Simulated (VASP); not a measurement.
# PrW2I2 (R-3m) in VASP: single point with PBE

Aim: the single point of PrW2I2 with PBE.

All numbers are computed with VASP 6.6.1; they aren't measurements. Logs are shortened: lines on timing, memory, paths and dates and some standing lists are left out, and cuts for length are marked.

## (1) The cell of the first run

The structure is trigonal, space group R-3m (No. 166). Conventional cell: a = 3.649 Å, b = 3.649 Å, c = 34.416 Å, α = 90.00°, β = 90.00°, γ = 120.00°. Within 4.2 Å of Pr (site symmetry -3m) lie 6 I at 3.23 Å and 6 Pr at 3.65 Å. Within 3.4 Å of W (site symmetry 3m) lie 3 W at 2.54 Å and 3 I at 3.34 Å. I (site symmetry 3m) has 3 Pr at 3.23 Å and 3 W at 3.34 Å and 6 I at 3.65 Å within 4.2 Å.

The cell was built from a structure type or drawn by symmetry, and may not be a known phase.

## (2) Single point, PBE

File INCAR:

```
SYSTEM = PrW2I2
ALGO = Normal
EDIFF = 1E-6
ENCUT = 500
GGA = PE
GGA_COMPAT = .FALSE.
ISIF = 2
ISMEAR = 0
LASPH = .TRUE.
LCHARG = .FALSE.
LMAXMIX = 6
LREAL = .FALSE.
LWAVE = .FALSE.
NBANDS = 34
NELM = 200
PREC = Accurate
SIGMA = 0.2
```

File KPOINTS:

```
k-points
0
G
  4 4 4
  0 0 0
```

File POSCAR:

```
PrW2I2
1.0
    1.8244926324      1.0533713104     11.4720905176
   -1.8244926324      1.0533713104     11.4720905176
    0.0000000000     -2.1067426270     11.4720905170
Pr W I
1 2 2
Direct
    0.5000000000      0.5000000000      0.5000000000
    0.6871541324      0.6871541324      0.6871541324
    0.3128458676      0.3128458676      0.3128458676
    0.0957049648      0.0957049648      0.0957049648
    0.9042950352      0.9042950352      0.9042950352
```

Potentials or basis: VASP PAW PBE potentials, release 64 (Pr_3, W_sv, I), 4f in core.

The run is started by

```console
$ cat potpaw_PBE.64/Pr_3/POTCAR potpaw_PBE.64/W_sv/POTCAR potpaw_PBE.64/I/POTCAR > POTCAR
$ mpirun -np 1 vasp_std > vasp.out
```

OUTCAR:

```text
SYSTEM = PrW2I2
   EDIFF = 1E-6
   ENCUT = 500
   GGA = PE
   ISIF = 2
   ISMEAR = 0
   LASPH = .TRUE.
   LREAL = .FALSE.
   NELM = 200
   PREC = Accurate

 ion  position               nearest neighbor table
   1  0.500  0.500  0.500-   4 3.23   4 3.23   5 3.23   5 3.23   4 3.23   5 3.23
   2  0.687  0.687  0.687-   3 2.54   3 2.54   3 2.54   4 3.34   4 3.34   4 3.34
   3  0.313  0.313  0.313-   2 2.54   2 2.54   2 2.54   5 3.34   5 3.34   5 3.34
   4  0.096  0.096  0.096-   1 3.23   1 3.23   1 3.23   2 3.34   2 3.34   2 3.34
   5  0.904  0.904  0.904-   1 3.23   1 3.23   1 3.23   3 3.34   3 3.34   3 3.34

  LATTYP: Found a trigonal (rhomboedric) cell.
 ALAT       =    11.6639283832
 COS(alpha) =     0.9510644431

  Lattice vectors:

 A1 = (   1.8244926324,   1.0533713104,  11.4720905176)
 A2 = (  -1.8244926324,   1.0533713104,  11.4720905176)
 A3 = (   0.0000000000,  -2.1067426270,  11.4720905170)

Analysis of symmetry for initial positions (statically):
=====================================================================
 Subroutine PRICEL returns:
 Original cell was already a primitive cell.

 Routine SETGRP: Setting up the symmetry group for a
 trigonal (rhombohedral) supercell.

 Subroutine GETGRP returns: Found 12 space group operations
 (whereof 12 operations were pure point group operations)
 out of a pool of 12 trial point group operations.

The static configuration has the point symmetry D_3d.

Analysis of symmetry for dynamics (positions and initial velocities):
=====================================================================
 Subroutine PRICEL returns:
 Original cell was already a primitive cell.

 Routine SETGRP: Setting up the symmetry group for a
 trigonal (rhombohedral) supercell.

 Subroutine GETGRP returns: Found 12 space group operations
 (whereof 12 operations were pure point group operations)
 out of a pool of 12 trial point group operations.

The dynamic configuration has the point symmetry D_3d.

 Subroutine INISYM returns: Found 12 space group operations
 (whereof 12 operations are pure point group operations),
 and found     1 'primitive' translations

----------------------------------------------------------------------------------------

                                     Primitive cell

  volume of cell :     132.2871

  direct lattice vectors                    reciprocal lattice vectors
     1.824492632  1.053371310 11.472090518     0.274048791  0.158222143  0.029056024
    -1.824492632  1.053371310 11.472090518    -0.274048791  0.158222143  0.029056024
     0.000000000 -2.106742627 11.472090517     0.000000000 -0.316444286  0.029056024

  length of vectors
    11.663928383 11.663928383 11.663928383     0.317775454  0.317775454  0.317775454

  position of ions in fractional coordinates (direct lattice)
     0.500000000  0.500000000  0.500000000
     0.687154132  0.687154132  0.687154132
     0.312845868  0.312845868  0.312845868
     0.095704965  0.095704965  0.095704965
     0.904295035  0.904295035  0.904295035

  ion indices of the primitive-cell ions
   primitive index   ion index
                 1           1
                 2           2
                 3           3
                 4           4
                 5           5

----------------------------------------------------------------------------------------

 KPOINTS: k-points

Automatic generation of k-mesh.
 Grid dimensions read from file:
 generate k-points for:    4    4    4

 Generating k-lattice:

  Cartesian coordinates                     Fractional coordinates (reciprocal lattice)
     0.068512198  0.039555536  0.007264006     0.250000000  0.000000000  0.000000000
    -0.068512198  0.039555536  0.007264006     0.000000000  0.250000000  0.000000000
     0.000000000 -0.079111072  0.007264006     0.000000000  0.000000000  0.250000000

  Length of vectors
     0.079443863  0.079443863  0.079443863

  Shift w.r.t. Gamma in fractional coordinates (k-lattice)
     0.000000000  0.000000000  0.000000000

 Subroutine IBZKPT returns following result:
 ===========================================

 Found     13 irreducible k-points:

 Following reciprocal coordinates:
            Coordinates               Weight
  0.000000  0.000000  0.000000      1.000000
  0.250000  0.000000 -0.000000      6.000000
  0.500000  0.000000 -0.000000      3.000000
  0.250000  0.250000  0.000000      6.000000
  0.500000  0.250000  0.000000     12.000000
 -0.250000  0.250000  0.000000      6.000000
  0.500000  0.500000  0.000000      3.000000
  0.250000  0.250000  0.250000      2.000000
  0.500000  0.250000  0.250000      6.000000
 -0.250000  0.250000  0.250000      6.000000
  0.500000  0.500000  0.250000      6.000000
 -0.250000  0.500000  0.250000      6.000000
  0.500000  0.500000  0.500000      1.000000
   k-points           NKPTS =     13   k-points in BZ     NKDIM =     13   number of bands    NBANDS=     34
   number of dos      NEDOS =    301   number of ions     NIONS =      5
   total plane-waves  NPLWV = 729000
   dimension x,y,z NGX =    90 NGY =   90 NGZ =   90
   dimension x,y,z NGXF=   180 NGYF=  180 NGZF=  180
   ions per type =               1   2   2
   NGX,Y,Z   is equivalent  to a cutoff of  12.83, 12.83, 12.83 a.u.
   NGXF,Y,Z  is equivalent  to a cutoff of  25.66, 25.66, 25.66 a.u.
 SYSTEM =  PrW2I2
   PREC   = accura    normal or accurate (medium, high low for compatibility)
   ISTART =      0    job   : 0-new  1-cont  2-samecut
   ICHARG =      2    charge: 1-file 2-atom 10-const
   ISPIN  =      1    spin polarized calculation?
   LNONCOLLINEAR =      F non collinear calculations
   LSORBIT =      F    spin-orbit coupling
   LASPH  =      T    aspherical Exc in radial PAW
   ENCUT  =  500.0 eV  36.75 Ry    6.06 a.u.  21.27 21.27 21.27*2*pi/ulx,y,z
   NELM   =    200;   NELMIN=  2; NELMDL= -5     # of ELM steps
   EDIFF  = 0.1E-05   stopping-criterion for ELM
   LREAL  =      F    real-space projection
   EDIFFG = 0.1E-04   stopping-criterion for IOM
   NSW    =      0    number of steps for IOM
   IBRION =     -1    ionic relax: 0-MD 1-quasi-New 2-CG
   NFREE  =      0    steps in history (QN), initial steepest desc. (CG)
   ISIF   =      2    stress and relaxation
   ISYM   =      2    0-nonsym 1-usesym 2-fastsym
   POTIM  = 0.5000    time-step for ionic-motion
   TEBEG  =    0.0;   TEEND  =   0.0 temperature during run
   PSTRESS=    0.0 pullay stress
   NELECT =      53.0000    total number of electrons
   NUPDOWN=      -1.0000    fix difference up-down
   EMIN   =  10.00;   EMAX   =-10.00  energy-range for DOS
   EFERMI =   0.00;   METHOD = LEGACY
   ISMEAR =     0;   SIGMA  =   0.20  broadening in eV -4-tet -1-fermi 0-gaus
   EFERMI_NEDOS =   21; number of points for ismear=-14 and -15
   IALGO  =     38    algorithm
   IMIX   =      4    mixing-type and parameters
     AMIX     =   0.40;   BMIX     =  1.00
     AMIX_MAG =   1.60;   BMIX_MAG =  1.00
  volume/ion in A,a.u.               =      26.46       178.54
  Fermi-wavevector in a.u.,A,eV,Ry     =   1.206871  2.280656 19.817409  1.456538
  Thomas-Fermi vector in A             =   2.342526
   LORBIT       =      0    0 simple, 1 ext, 2 COOP (PROOUT), +10 PAW based schemes
   GGA     = PE    functional components
   LHFCALC =     F    Hartree Fock is set to
   AEXX    =    0.0000 exact exchange contribution
   IVDW    =     0    specifies the selected vdW correction
   LEPSILON=     F    determine dielectric tensor
   LRPA    =     F    only Hartree local field effects (RPA)
 non-spin polarized calculation
 Gauss-broadening in eV      SIGMA  =   0.20
  energy-cutoff  :      500.00
  volume of cell :      132.29
 maximum number of plane-waves:      3408
 NGX is ok and might be reduce to    90
   NGX = 43   NGY = 43   NGZ = 43

 number of electron      52.9999999 magnetization

 Free energy of the ion-electron system (eV)
  ---------------------------------------------------
  ext. energy  EPLUGINS =         0.00000000
  ---------------------------------------------------
  free energy    TOTEN  =       -32.27061471 eV

  energy without entropy =      -32.18483382  energy(sigma->0) =      -32.22772426

 E-fermi :   7.2395     XC(G=0): -10.5577

 val. band max:        7.2306642093   @ k =  -0.2500   0.2500   0.0000
 cond. band min:       7.2919436321   @ k =   0.5000   0.2500   0.0000
 fundamental gap:      0.0612794227
 Fermi energy:         7.2394767249

 k-point     1 :       0.0000    0.0000    0.0000
  band No.  band energies     occupation
      1     -66.6387      2.00000
      2     -66.4227      2.00000
      3     -31.0783      2.00000
      4     -31.0312      2.00000
      5     -31.0312      2.00000
      6     -30.5139      2.00000
[... 26 lines left out ...]
     33      10.0290      0.00000
     34      10.5435      0.00000

 k-point     2 :       0.2500    0.0000   -0.0000
  band No.  band energies     occupation
      1     -66.6104      2.00000
      2     -66.4494      2.00000
      3     -31.1714      2.00000
      4     -31.1212      2.00000
      5     -31.0883      2.00000
      6     -30.4285      2.00000
[... 26 lines left out ...]
     33       9.9287      0.00000
     34       9.9301      0.00000

 k-point     3 :       0.5000    0.0000   -0.0000
  band No.  band energies     occupation
      1     -66.5652      2.00000
      2     -66.4932      2.00000
      3     -31.2718      2.00000
      4     -31.1713      2.00000
      5     -31.1393      2.00000
      6     -30.3824      2.00000
[... 26 lines left out ...]
     33      10.3827      0.00000
     34      10.8048      0.00000
[... 297 lines left out ...]
 k-point    12 :      -0.2500    0.5000    0.2500
  band No.  band energies     occupation
      1     -66.5652      2.00000
      2     -66.4932      2.00000
      3     -31.2174      2.00000
      4     -31.2159      2.00000
      5     -31.1561      2.00000
      6     -30.3523      2.00000
[... 26 lines left out ...]
     33       9.9854      0.00000
     34      10.2713      0.00000

 k-point    13 :       0.5000    0.5000    0.5000
  band No.  band energies     occupation
      1     -66.6387      2.00000
      2     -66.4227      2.00000
      3     -31.0783      2.00000
      4     -31.0312      2.00000
      5     -31.0312      2.00000
      6     -30.5139      2.00000
[... 26 lines left out ...]
     33      10.1208      0.00000
     34      10.1535      0.00000

------------------------ aborting loop because EDIFF is reached ----------------------------------------

  FORCE on cell =-STRESS in cart. coord.  units (eV):
  Direction    XX          YY          ZZ          XY          YZ          ZX
  --------------------------------------------------------------------------------------
  -------------------------------------------------------------------------------------
  Total        0.3238719      0.3238719      0.5872536      0.0000000     -0.0000000      0.0000000
  in kB        3.9225321      3.9225321      7.1124442      0.0000000     -0.0000000      0.0000000
  external PRESSURE =       4.9858361 kB  Pullay stress =       0.0000000 kB

 VOLUME and BASIS-vectors are now :
 -----------------------------------------------------------------------------
  energy-cutoff  :      500.00
  volume of cell :      132.29
      direct lattice vectors                 reciprocal lattice vectors
     1.824492632  1.053371310 11.472090518     0.274048791  0.158222143  0.029056024
    -1.824492632  1.053371310 11.472090518    -0.274048791  0.158222143  0.029056024
     0.000000000 -2.106742627 11.472090517     0.000000000 -0.316444286  0.029056024

 POSITION                                       TOTAL-FORCE (eV/Angst)
 -----------------------------------------------------------------------------------
      0.00000     -0.00000     17.20814        -0.000000      0.000000     -0.000000
      0.00000     -0.00000     23.64928         0.000000      0.000000     -0.019182
      0.00000     -0.00000     10.76699         0.000000     -0.000000      0.019182
      0.00000     -0.00000      3.29381         0.000000     -0.000000      0.000015
      0.00000     -0.00000     31.12246         0.000000      0.000000     -0.000015
 -----------------------------------------------------------------------------------
    total drift:                               -0.000000     -0.000000      0.000000

  FREE ENERGIE OF THE ION-ELECTRON SYSTEM (eV)
  ---------------------------------------------------
  free  energy   TOTEN  =       -32.2706147122 eV

  energy  without entropy=      -32.1848338163  energy(sigma->0) =      -32.22772426
```

Run time: 8.3 min. Hardware: 1 thread of AMD EPYC 9R45 (Zen 5), shared host; peak memory 1.3 GiB.

Results:

- Free energy: -32.2706 eV
- Pressure: 0.5 GPa
- Largest force: 0.019 eV/Å
- Band gap on the k mesh: zero (an odd number of electrons rules out a gap without spin polarisation)

Forces in eV/Å, atoms in the order of the input:
```
Pr   0.000  0.000  0.000
W    0.000  0.000 -0.019
W    0.000  0.000  0.019
I    0.000  0.000  0.000
I    0.000  0.000  0.000
```

Levels at points of the mesh, in eV from the Fermi level:
```csv
k point,band 24,band 25,band 26,band 27,band 28,band 29,band 30,band 31
"(0.00, 0.00, 0.00)",-1.42,-1.27,-1.27,-1.19,1.54,1.54,1.79,2.77
"(0.50, 0.00, 0.00)",-1.31,-1.25,-0.85,0.24,1.08,1.12,1.64,1.80
"(0.50, 0.50, 0.00)",-1.28,-1.24,-0.41,-0.15,0.94,1.00,1.14,2.05
"(0.50, 0.50, 0.50)",-1.66,-1.48,-1.00,-1.00,1.50,1.50,1.93,2.30
```

Caveat: the k points lie up to 0.50 Å⁻¹ apart, too coarse for converged energies and pressures of a metal; spin-orbit coupling is left out, which moves the levels of the heavy elements; the 4f electrons are frozen in the core, so they carry no moment and show no levels; an odd number of electrons without spin polarisation forces a metal; a magnetic or distorted state may lie lower; the run has no spin polarisation.
